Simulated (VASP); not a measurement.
# Fe (P6_3/mmc) in VASP: notebook

The runs below take Fe through single point, with r2SCAN.

Everything below comes from runs of VASP 6.6.1. Logs are shortened: lines on timing, memory, paths and dates and some standing lists are left out, and cuts for length are marked.

### 1 The cell of the first run

It takes space group P6_3/mmc (No. 194, hexagonal). Conventional cell: a = 2.557 Å, b = 2.557 Å, c = 8.588 Å, α = 90.00°, β = 90.00°, γ = 120.00°. Fe (site symmetry -3m) has 12 Fe at 2.56 to 2.61 Å within 3.4 Å. Within 3.4 Å of Fe (site symmetry -6m2) lie 12 Fe at 2.56 to 2.61 Å.

This isn't the form of Fe at room conditions, which is bcc.

### 2 Single point, r2SCAN, collinear spin, ferromagnetic start

POSCAR

```
Fe
1.0
    2.5565349894      0.0000000000      0.0000000000
   -1.2782674947      2.2140242464      0.0000000000
    0.0000000000      0.0000000000      8.5877633309
Fe
4
Direct
    1.0000000000      1.0000000000      0.0000000000
    0.0000000000      0.0000000000      0.5000000000
    0.3333333333      0.6666666667      0.2500000000
    0.6666666667      0.3333333333      0.7500000000
```

INCAR.step1

```
SYSTEM = Fe
PREC = Accurate
ENCUT = 520
ISMEAR = -1
SIGMA = 0.05
LREAL = .FALSE.
LASPH = .TRUE.
NELM = 150
ISPIN = 2
MAGMOM = 2.917 2.917 2.918 2.918
LMAXMIX = 4
NBANDS = 28
GGA = PE
ALGO = Normal
EDIFF = 1E-4
LWAVE = .TRUE.
LCHARG = .FALSE.
```

INCAR.step2

```
SYSTEM = Fe
PREC = Accurate
ENCUT = 520
EDIFF = 1E-6
ISMEAR = -1
SIGMA = 0.05
LREAL = .FALSE.
LASPH = .TRUE.
NELM = 150
ALGO = Normal
ISIF = 2
LWAVE = .FALSE.
LCHARG = .TRUE.
ISPIN = 2
MAGMOM = 2.917 2.917 2.918 2.918
LORBIT = 11
LMAXMIX = 4
METAGGA = R2SCAN
LMIXTAU = .TRUE.
LELF = .TRUE.
LVHAR = .TRUE.
NBANDS = 28
ISTART = 1
```

KPOINTS

```
Automatic mesh
0
G
  19 19 5
  0 0 0
```

Potentials or basis: VASP PAW PBE potentials, release 64 (Fe).

On the command line:

```bash
$ cat potpaw_PBE.64/Fe/POTCAR > POTCAR
$ cp INCAR.step1 INCAR
$ mpirun -np 1 vasp_std > vasp.out
$ cp INCAR.step2 INCAR
$ mpirun -np 1 vasp_std > vasp.out
```

OUTCAR:

```text
SYSTEM = Fe
   PREC = Accurate
   ENCUT = 520
   EDIFF = 1E-6
   ISMEAR = -1
   LREAL = .FALSE.
   LASPH = .TRUE.
   NELM = 150
   ISIF = 2
   ISPIN = 2
   LORBIT = 11
   METAGGA = R2SCAN
   ISTART = 1

 ion  position               nearest neighbor table
   1  0.000  0.000  0.000-   3 2.61   4 2.61   3 2.61   4 2.61   4 2.61   3 2.61
   2  0.000  0.000  0.500-   3 2.61   4 2.61   3 2.61   4 2.61   4 2.61   3 2.61
   3  0.333  0.667  0.250-   1 2.61   2 2.61   1 2.61   2 2.61   1 2.61   2 2.61
   4  0.667  0.333  0.750-   1 2.61   2 2.61   1 2.61   2 2.61   1 2.61   2 2.61

  LATTYP: Found a hexagonal cell.
 ALAT       =     2.5565349894
 C/A-ratio  =     3.3591417158

  Lattice vectors:

 A1 = (   2.5565349894,   0.0000000000,   0.0000000000)
 A2 = (  -1.2782674947,   2.2140242464,   0.0000000000)
 A3 = (   0.0000000000,   0.0000000000,   8.5877633309)

Analysis of symmetry for initial positions (statically):
=====================================================================
 Subroutine PRICEL returns:
 Original cell was already a primitive cell.

 Routine SETGRP: Setting up the symmetry group for a
 hexagonal supercell.

 Subroutine GETGRP returns: Found 24 space group operations
 (whereof 12 operations were pure point group operations)
 out of a pool of 24 trial point group operations.

The static configuration has the point symmetry D_3d.
 The point group associated with its full space group is D_6h.

Analysis of symmetry for dynamics (positions and initial velocities):
=====================================================================
 Subroutine PRICEL returns:
 Original cell was already a primitive cell.

 Routine SETGRP: Setting up the symmetry group for a
 hexagonal supercell.

 Subroutine GETGRP returns: Found 24 space group operations
 (whereof 12 operations were pure point group operations)
 out of a pool of 24 trial point group operations.

The dynamic configuration has the point symmetry D_3d.
 The point group associated with its full space group is D_6h.

Analysis of structural, dynamic, and magnetic symmetry:
=====================================================================
 Subroutine PRICEL returns:
 Original cell was already a primitive cell.

 Routine SETGRP: Setting up the symmetry group for a
 hexagonal supercell.

 Subroutine GETGRP returns: Found 24 space group operations
 (whereof 12 operations were pure point group operations)
 out of a pool of 24 trial point group operations.

The overall configuration has the point symmetry D_3d.
 The point group associated with its full space group is D_6h.

 Subroutine INISYM returns: Found 24 space group operations
 (whereof 12 operations are pure point group operations),
[... 130 lines left out ...]
   LRPA    =     F    only Hartree local field effects (RPA)
 spin polarized calculation
  energy-cutoff  :      520.00
  volume of cell :       48.61
 maximum number of plane-waves:      1328
 NGX is ok and might be reduce to    20

 number of electron      32.0000011 magnetization      11.2164510

 Free energy of the ion-electron system (eV)
  ---------------------------------------------------
  ext. energy  EPLUGINS =         0.00000000
  ---------------------------------------------------
  free energy    TOTEN  =       -56.92550915 eV

  energy without entropy =      -56.89456202  energy(sigma->0) =      -56.91003559

 E-fermi :   5.7072     XC(G=0): -13.8080

 val. band max:        5.7042519764   @ k =   0.2105   0.2105   0.4000
 cond. band min:       5.7097343542   @ k =   0.1579   0.0000   0.4000
 fundamental gap:      0.0054823778
 Fermi energy:         5.7071630811

 spin component 1

 k-point     1 :       0.0000    0.0000    0.0000
  band No.  band energies     occupation
      1      -3.2327      1.00000
      2      -1.2429      1.00000
      3      -1.1964      1.00000
      4       0.0145      1.00000
      5       1.9585      1.00000
      6       2.0594      1.00000
[... 733 lines left out ...]
     27      15.3839      0.00000
     28      15.6650      0.00000

 [... further k-points ...]

 spin component 2

 k-point     1 :       0.0000    0.0000    0.0000
  band No.  band energies     occupation
      1      -3.6563      1.00000
      2      -1.4502      1.00000
      3      -1.4271      1.00000
      4       1.6449      1.00000
      5       4.4920      1.00000
      6       4.6135      1.00000
[... 733 lines left out ...]
     27      17.0552      0.00000
     28      17.3334      0.00000

 [... further k-points ...]

------------------------ aborting loop because EDIFF is reached ----------------------------------------

  FORCE on cell =-STRESS in cart. coord.  units (eV):
  Direction    XX          YY          ZZ          XY          YZ          ZX
  --------------------------------------------------------------------------------------
  -------------------------------------------------------------------------------------
  Total       -0.0707370     -0.0707370     -0.0838325      0.0000000      0.0000000      0.0000000
  in kB       -2.3315425     -2.3315425     -2.7631786      0.0000000      0.0000000      0.0000000
  external PRESSURE =      -2.4754212 kB  Pullay stress =       0.0000000 kB

 VOLUME and BASIS-vectors are now :
 -----------------------------------------------------------------------------
  energy-cutoff  :      520.00
  volume of cell :       48.61
      direct lattice vectors                 reciprocal lattice vectors
     2.556534989  0.000000000  0.000000000     0.391154435  0.225833119  0.000000000
    -1.278267495  2.214024246  0.000000000     0.000000000  0.451666237  0.000000000
     0.000000000  0.000000000  8.587763331     0.000000000  0.000000000  0.116444755

 POSITION                                       TOTAL-FORCE (eV/Angst)
 -----------------------------------------------------------------------------------
      0.00000      0.00000      0.00000        -0.000000      0.000000     -0.000000
      0.00000      0.00000      4.29388        -0.000000      0.000000     -0.000000
     -0.00000      1.47602      2.14694         0.000000      0.000000      0.000000
      1.27827      0.73801      6.44082        -0.000000      0.000000     -0.000000
 -----------------------------------------------------------------------------------
    total drift:                                0.000000     -0.000000      0.000000

  FREE ENERGIE OF THE ION-ELECTRON SYSTEM (eV)
  ---------------------------------------------------
  free  energy   TOTEN  =       -56.9255091501 eV

  energy  without entropy=      -56.8945620243  energy(sigma->0) =      -56.91003559

 total charge

# of ion       s       p       d       tot
------------------------------------------
    1        0.481   0.526   6.135   7.142
    2        0.481   0.526   6.135   7.142
    3        0.478   0.531   6.132   7.141
    4        0.478   0.531   6.132   7.141
--------------------------------------------------
tot          1.918   2.113  24.535  28.566

 magnetization (x)

# of ion       s       p       d       tot
------------------------------------------
    1       -0.009  -0.080   2.941   2.852
    2       -0.009  -0.080   2.941   2.852
    3       -0.008  -0.084   2.947   2.855
    4       -0.008  -0.084   2.947   2.855
--------------------------------------------------
tot         -0.034  -0.328  11.775  11.413
```

Wall time 29 min (1 thread of Intel Xeon 8259CL, shared host); peak memory 0.32 GiB.

Results:

| Quantity | Value |
| --- | --- |
| Free energy | -56.9255 eV |
| Pressure | -0.2 GPa |
| Net moment | 11.22 μB per cell |
| Site moments | Fe +2.85 μB |
| Valence electrons inside the program's atomic spheres | Fe 7.14 |

Levels at points of the mesh, in eV from the Fermi level:
Spin up:
| k point | band 20 | band 21 | band 22 | band 23 | band 24 | band 25 |
| --- | --- | --- | --- | --- | --- | --- |
| (0.00, 0.00, 0.00) | -2.19 | -2.19 | -1.80 | -1.80 | -0.78 | 5.05 |
Spin down:
```
           k point  band 8  band 9  band 10  band 11  band 12  band 13
(0.00, 0.00, 0.00)   -0.28    0.14     0.14     0.21     0.21     0.41
```

Caveat: the PAW data sets were made with another functional, which shifts forces and pressure a little.

(Continued in part 2 of 2.)
